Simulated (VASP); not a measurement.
# Pd (Fm-3m) in VASP: single point with PBEsol

Aim: the single point of Pd with PBEsol.

Everything below comes from runs of VASP 6.6.1. Logs are shortened: lines on timing, memory, paths and dates and some standing lists are left out, and cuts for length are marked.

### Step 1. The cell of the first run

It takes space group Fm-3m (No. 225, cubic). The conventional cell has a = 3.875 Å, b = 3.875 Å, c = 3.875 Å, α = 90.00°, β = 90.00°, γ = 90.00°. Within 3.6 Å of Pd (site symmetry m-3m) lie 12 Pd at 2.74 Å.

### Step 2. Single point, PBEsol

File INCAR:

```
PREC = Accurate
ENCUT = 500
EDIFF = 1E-6
ISMEAR = 0
SIGMA = 0.1
LREAL = False
LASPH = True
NELM = 120
ALGO = Normal
ISIF = 2
LWAVE = False
LCHARG = False
GGA = PS
NBANDS = 11
GGA_COMPAT = False
```

File KPOINTS:

```
Automatic mesh
0
Gamma
  20 20 20
```

File POSCAR:

```
Pd
1.0
    0.0000000000      1.9373740359      1.9373740359
    1.9373740359      0.0000000000      1.9373740359
    1.9373740359      1.9373740359      0.0000000000
Pd
1
Direct
    0.0000000000      0.0000000000      0.0000000000
```

Potentials or basis: VASP PAW PBE potentials, release 64 (Pd).

Run with:

```
$ cat potpaw_PBE.64/Pd/POTCAR > POTCAR
$ mpirun -np 1 vasp_std > vasp.out
```

OUTCAR:

```text
PREC = Accurate
   ENCUT = 500
   EDIFF = 1E-6
   ISMEAR = 0
   LREAL = False
   LASPH = True
   NELM = 120
   ISIF = 2
   GGA = PS

 ion  position               nearest neighbor table
   1  0.000  0.000  0.000-

  LATTYP: Found a face centered cubic cell.
 ALAT       =     3.8747480718

  Lattice vectors:

 A1 = (   0.0000000000,   1.9373740359,   1.9373740359)
 A2 = (   1.9373740359,   0.0000000000,   1.9373740359)
 A3 = (   1.9373740359,   1.9373740359,   0.0000000000)

Analysis of symmetry for initial positions (statically):
=====================================================================
 Subroutine PRICEL returns:
 Original cell was already a primitive cell.

 Routine SETGRP: Setting up the symmetry group for a
 face centered cubic supercell.

 Subroutine GETGRP returns: Found 48 space group operations
 (whereof 48 operations were pure point group operations)
 out of a pool of 48 trial point group operations.

The static configuration has the point symmetry O_h .

Analysis of symmetry for dynamics (positions and initial velocities):
=====================================================================
 Subroutine PRICEL returns:
 Original cell was already a primitive cell.

 Routine SETGRP: Setting up the symmetry group for a
 face centered cubic supercell.

 Subroutine GETGRP returns: Found 48 space group operations
 (whereof 48 operations were pure point group operations)
 out of a pool of 48 trial point group operations.

The dynamic configuration has the point symmetry O_h .

 Subroutine INISYM returns: Found 48 space group operations
 (whereof 48 operations are pure point group operations),
 and found     1 'primitive' translations

----------------------------------------------------------------------------------------

                                     Primitive cell

  volume of cell :      14.5435

  direct lattice vectors                    reciprocal lattice vectors
     0.000000000  1.937374036  1.937374036    -0.258081295  0.258081295  0.258081295
     1.937374036  0.000000000  1.937374036     0.258081295 -0.258081295  0.258081295
     1.937374036  1.937374036  0.000000000     0.258081295  0.258081295 -0.258081295

  length of vectors
     2.739860637  2.739860637  2.739860637     0.447009915  0.447009915  0.447009915

  position of ions in fractional coordinates (direct lattice)
     0.000000000  0.000000000  0.000000000

  ion indices of the primitive-cell ions
   primitive index   ion index
                 1           1

----------------------------------------------------------------------------------------

 KPOINTS: Automatic mesh

Automatic generation of k-mesh.
 Grid dimensions read from file:
 generate k-points for:   20   20   20

 Generating k-lattice:

  Cartesian coordinates                     Fractional coordinates (reciprocal lattice)
    -0.012904065  0.012904065  0.012904065     0.050000000  0.000000000  0.000000000
     0.012904065 -0.012904065  0.012904065     0.000000000  0.050000000  0.000000000
     0.012904065  0.012904065 -0.012904065     0.000000000  0.000000000  0.050000000

  Length of vectors
     0.022350496  0.022350496  0.022350496

  Shift w.r.t. Gamma in fractional coordinates (k-lattice)
     0.000000000  0.000000000  0.000000000

 Subroutine IBZKPT returns following result:
 ===========================================

 Found    256 irreducible k-points:

 Following reciprocal coordinates:
            Coordinates               Weight
  0.000000  0.000000  0.000000      1.000000
  0.050000  0.000000  0.000000      8.000000
  0.100000  0.000000  0.000000      8.000000
  0.150000  0.000000  0.000000      8.000000
  0.200000  0.000000  0.000000      8.000000
  0.250000  0.000000  0.000000      8.000000
[... 16 lines left out ...]
 -0.400000  0.050000  0.000000     24.000000
 -0.350000  0.050000  0.000000     24.000000
 [... further k-points ...]
   k-points           NKPTS =    256   k-points in BZ     NKDIM =    256   number of bands    NBANDS=     11
   number of dos      NEDOS =    301   number of ions     NIONS =      1
   total plane-waves  NPLWV =   8000
   dimension x,y,z NGX =    20 NGY =   20 NGZ =   20
   dimension x,y,z NGXF=    40 NGYF=   40 NGZF=   40
   ions per type =               1
   NGX,Y,Z   is equivalent  to a cutoff of  12.14, 12.14, 12.14 a.u.
   NGXF,Y,Z  is equivalent  to a cutoff of  24.27, 24.27, 24.27 a.u.
 SYSTEM =  unknown system
   PREC   = accura    normal or accurate (medium, high low for compatibility)
   ISTART =      0    job   : 0-new  1-cont  2-samecut
   ICHARG =      2    charge: 1-file 2-atom 10-const
   ISPIN  =      1    spin polarized calculation?
   LNONCOLLINEAR =      F non collinear calculations
   LSORBIT =      F    spin-orbit coupling
   LASPH  =      T    aspherical Exc in radial PAW
   ENCUT  =  500.0 eV  36.75 Ry    6.06 a.u.   5.00  5.00  5.00*2*pi/ulx,y,z
   NELM   =    120;   NELMIN=  2; NELMDL= -5     # of ELM steps
   EDIFF  = 0.1E-05   stopping-criterion for ELM
   LREAL  =      F    real-space projection
   EDIFFG = 0.1E-04   stopping-criterion for IOM
   NSW    =      0    number of steps for IOM
   IBRION =     -1    ionic relax: 0-MD 1-quasi-New 2-CG
   NFREE  =      0    steps in history (QN), initial steepest desc. (CG)
   ISIF   =      2    stress and relaxation
   ISYM   =      2    0-nonsym 1-usesym 2-fastsym
   POTIM  = 0.5000    time-step for ionic-motion
   TEBEG  =    0.0;   TEEND  =   0.0 temperature during run
   PSTRESS=    0.0 pullay stress
   NELECT =      10.0000    total number of electrons
   NUPDOWN=      -1.0000    fix difference up-down
   EMIN   =  10.00;   EMAX   =-10.00  energy-range for DOS
   EFERMI =   0.00;   METHOD = LEGACY
   ISMEAR =     0;   SIGMA  =   0.10  broadening in eV -4-tet -1-fermi 0-gaus
   EFERMI_NEDOS =   21; number of points for ismear=-14 and -15
   IALGO  =     38    algorithm
   IMIX   =      4    mixing-type and parameters
     AMIX     =   0.40;   BMIX     =  1.00
     AMIX_MAG =   1.60;   BMIX_MAG =  1.00
  volume/ion in A,a.u.               =      14.54        98.14
  Fermi-wavevector in a.u.,A,eV,Ry     =   1.444945  2.730550 28.407148  2.087866
  Thomas-Fermi vector in A             =   2.563183
   LORBIT       =      0    0 simple, 1 ext, 2 COOP (PROOUT), +10 PAW based schemes
   GGA     = PS    functional components
   LHFCALC =     F    Hartree Fock is set to
   AEXX    =    0.0000 exact exchange contribution
   IVDW    =     0    specifies the selected vdW correction
   LEPSILON=     F    determine dielectric tensor
   LRPA    =     F    only Hartree local field effects (RPA)
 non-spin polarized calculation
 Gauss-broadening in eV      SIGMA  =   0.10
  energy-cutoff  :      500.00
  volume of cell :       14.54
 maximum number of plane-waves:       380
   NGX =  9   NGY =  9   NGZ =  9

 number of electron      10.0000002 magnetization

 Free energy of the ion-electron system (eV)
  ---------------------------------------------------
  ext. energy  EPLUGINS =         0.00000000
  ---------------------------------------------------
  free energy    TOTEN  =        -5.96532417 eV

  energy without entropy =       -5.95281940  energy(sigma->0) =       -5.95907178

 E-fermi :   9.8443     XC(G=0): -13.4695

 val. band max:        9.8442308881   @ k =   0.5000   0.2500   0.0500
 cond. band min:       9.8453133986   @ k =  -0.4500   0.3000   0.0000
 fundamental gap:      0.0010825105
 Fermi energy:         9.8443197652

 k-point     1 :       0.0000    0.0000    0.0000
  band No.  band energies     occupation
      1       2.5102      2.00000
      2       6.9337      2.00000
      3       6.9337      2.00000
      4       6.9337      2.00000
      5       8.6047      2.00000
      6       8.6047      2.00000
      7      26.9933      0.00000
      8      31.8454      0.00000
      9      31.8454      0.00000
     10      31.8454      0.00000
     11      35.8860      0.00000

 k-point     2 :       0.0500    0.0000    0.0000
  band No.  band energies     occupation
      1       2.6026      2.00000
      2       6.8995      2.00000
      3       6.9665      2.00000
      4       6.9665      2.00000
      5       8.5884      2.00000
      6       8.5884      2.00000
      7      27.0963      0.00000
      8      31.2126      0.00000
      9      31.9543      0.00000
     10      31.9543      0.00000
     11      35.9257      0.00000

 k-point     3 :       0.1000    0.0000    0.0000
  band No.  band energies     occupation
      1       2.8719      2.00000
      2       6.8108      2.00000
      3       7.0548      2.00000
      4       7.0548      2.00000
      5       8.5510      2.00000
      6       8.5510      2.00000
      7      27.3502      0.00000
      8      29.8657      0.00000
      9      32.2675      0.00000
     10      32.2675      0.00000
     11      35.9562      0.00000

 k-point     4 :       0.1500    0.0000    0.0000
  band No.  band energies     occupation
      1       3.2888      2.00000
      2       6.7108      2.00000
      3       7.1654      2.00000
      4       7.1654      2.00000
      5       8.5294      2.00000
      6       8.5294      2.00000
      7      27.4108      0.00000
      8      28.5370      0.00000
      9      32.7403      0.00000
     10      32.7403      0.00000
     11      36.0322      0.00000
[... 239 lines left out ...]
 k-point    22 :      -0.4500    0.0500    0.0000
  band No.  band energies     occupation
      1       4.4738      2.00000
      2       6.8545      2.00000
      3       6.9482      2.00000
      4       9.3149      2.00000
      5       9.7518      1.80903
      6      11.1614      0.00000
      7      17.4842      0.00000
      8      26.4575      0.00000
      9      30.4944      0.00000
     10      31.0913      0.00000
     11      35.9411      0.00000

 k-point    23 :      -0.4000    0.0500    0.0000
  band No.  band energies     occupation
      1       4.5136      2.00000
      2       6.9126      2.00000
      3       6.9909      2.00000
      4       9.0055      2.00000
      5       9.5444      1.99998
      6      10.5414      0.00000
      7      18.6151      0.00000
      8      26.6629      0.00000
      9      30.6361      0.00000
     10      31.7636      0.00000
     11      35.9387      0.00000

 k-point    24 :      -0.3500    0.0500    0.0000
  band No.  band energies     occupation
      1       4.5623      2.00000
      2       7.0029      2.00000
      3       7.0707      2.00000
      4       8.3427      2.00000
      5       9.2518      2.00000
      6       9.9419      0.16763
      7      20.2234      0.00000
      8      27.0259      0.00000
      9      31.0487      0.00000
     10      32.7538      0.00000
     11      35.9240      0.00000

 [... further k-points ...]

------------------------ aborting loop because EDIFF is reached ----------------------------------------

  FORCE on cell =-STRESS in cart. coord.  units (eV):
  Direction    XX          YY          ZZ          XY          YZ          ZX
  --------------------------------------------------------------------------------------
  -------------------------------------------------------------------------------------
  Total       -0.0248519     -0.0248519     -0.0248519     -0.0000000      0.0000000      0.0000000
  in kB       -2.7377869     -2.7377869     -2.7377869     -0.0000000      0.0000000      0.0000000
  external PRESSURE =      -2.7377869 kB  Pullay stress =       0.0000000 kB

 VOLUME and BASIS-vectors are now :
 -----------------------------------------------------------------------------
  energy-cutoff  :      500.00
  volume of cell :       14.54
      direct lattice vectors                 reciprocal lattice vectors
     0.000000000  1.937374036  1.937374036    -0.258081295  0.258081295  0.258081295
     1.937374036  0.000000000  1.937374036     0.258081295 -0.258081295  0.258081295
     1.937374036  1.937374036  0.000000000     0.258081295  0.258081295 -0.258081295

 POSITION                                       TOTAL-FORCE (eV/Angst)
 -----------------------------------------------------------------------------------
      0.00000      0.00000      0.00000        -0.000000     -0.000000     -0.000000
 -----------------------------------------------------------------------------------
    total drift:                                0.000000      0.000000      0.000000

  FREE ENERGIE OF THE ION-ELECTRON SYSTEM (eV)
  ---------------------------------------------------
  free  energy   TOTEN  =        -5.9653241662 eV

  energy  without entropy=       -5.9528194019  energy(sigma->0) =       -5.95907178
```

Wall time 25 s (1 thread of Intel Xeon (Emerald Rapids), shared host); peak memory 0.15 GiB.

Results:

| Property | Result |
| --- | --- |
| Free energy | -5.9653 eV |
| Pressure | -0.3 GPa |
| Band gap on the k mesh | zero (bands 5 and 6 overlap by 1.63 eV) |

Levels at points of the mesh, in eV from the Fermi level:
```tsv
k point	band 2	band 3	band 4	band 5	band 6	band 7	band 8	band 9
(0.00, 0.00, 0.00)	-2.91	-2.91	-2.91	-1.24	-1.24	17.15	22.00	22.00
(0.50, 0.00, 0.00)	-2.95	-2.95	-0.01	-0.01	0.91	7.39	16.51	21.16
(0.50, 0.50, 0.00)	-5.24	-0.03	0.31	0.31	3.27	10.87	13.20	13.20
```

Caveat: the PAW data sets were made with another functional, which shifts forces and pressure a little.
